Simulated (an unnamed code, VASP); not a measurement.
## Two plane-wave programs on Au

The input POSCAR:

```
Au
1.0
    0.0000000000      2.0148175000      1.9841350000
    2.0148175000      0.0000000000      1.9841350000
    2.0148175000      2.0148175000      0.0000000000
Au
1
Direct
    0.0000000000      0.0000000000      0.0000000000
```

File INCAR.step1:

```
PREC = Accurate
ENCUT = 520
ISMEAR = 1
SIGMA = 0.4
LREAL = False
LASPH = True
NELM = 100
NBANDS = 12
GGA = PE
ALGO = Normal
EDIFF = 1E-4
LWAVE = True
LCHARG = False
```

The input INCAR.step2:

```
PREC = Accurate
ENCUT = 520
EDIFF = 1E-7
ISMEAR = 1
SIGMA = 0.4
LREAL = False
LASPH = True
NELM = 100
ALGO = Normal
ISIF = 2
LWAVE = False
LCHARG = False
METAGGA = R2SCAN
LMIXTAU = True
NBANDS = 12
ISTART = 1
```

Contents of KPOINTS:

```
Automatic mesh
0
Gamma
  20 20 20
```

Input for the unnamed code:

```yaml
crystal:
  lattice:
    - [0.0, 2.0148175, 1.984135]
    - [2.0148175, 0.0, 1.984135]
    - [2.0148175, 2.0148175, 0.0]
  atoms:
    - { symbol: Au, position: [0.0, 0.0, 0.0] }
basis:
  ecutwfc: 500
kpoints:
  mp_grid: { grid: [20, 20, 20] }
hamiltonian:
  xc: r2scan
scf:
  occupations: { method: cold, width: 0.4 }
output:
  forces: true
  stress: true
  eigenvalues: true
```

Change from the starting cell: strain -0.015 along x and y, -0.030 along z, atoms carried along.

Alike in both runs: task single point; functional r2SCAN; k mesh 20 × 20 × 20; no spin polarisation.

|  | VASP | unnamed code |
| --- | --- | --- |
| version | VASP 6.6.1 | unnamed code |
| potentials or method | VASP PAW PBE potentials, release 64 (Au) | scalar-relativistic, plane waves, PAW |
| plane-wave cutoff (eV) | 520 | 500 |
| occupations | methfessel-paxton of order 1, width 0.4 eV | cold, width 0.4 eV |
| valence electrons in the cell | 11 | 19 |

```tsv
	VASP	unnamed code	unnamed code less VASP
gap on the k mesh at the Fermi level (eV)	none	none	-
pressure (GPa)	17.4	16.8	-0.56
traceless stress, the component that is largest in VASP (GPa)	0.39	0.28	-0.110
```

VASP's potentials were made for PBE, not for r2SCAN. A gap of «none» marks a metal or a gap that the smearing closes. VASP's potentials hold 11 valence electrons a cell and the unnamed code's 19, so a difference there can come from the potentials and not from the codes.

Neither program's run includes spin-orbit coupling.

Run times:

- unnamed code: 31 s of wall time on 1 thread of an AMD EPYC (Zen 3), started by `dft run input.yaml --threads 1 --pin off --max-ram 2560MiB --backend cpu --events-out ev --progress --plain --runs-dir out`.

Each time is that of a single run on a host shared with other jobs, which can slow it. A time includes anything else that the run computed. The unnamed code was a development build. These times show the scale of the cost.
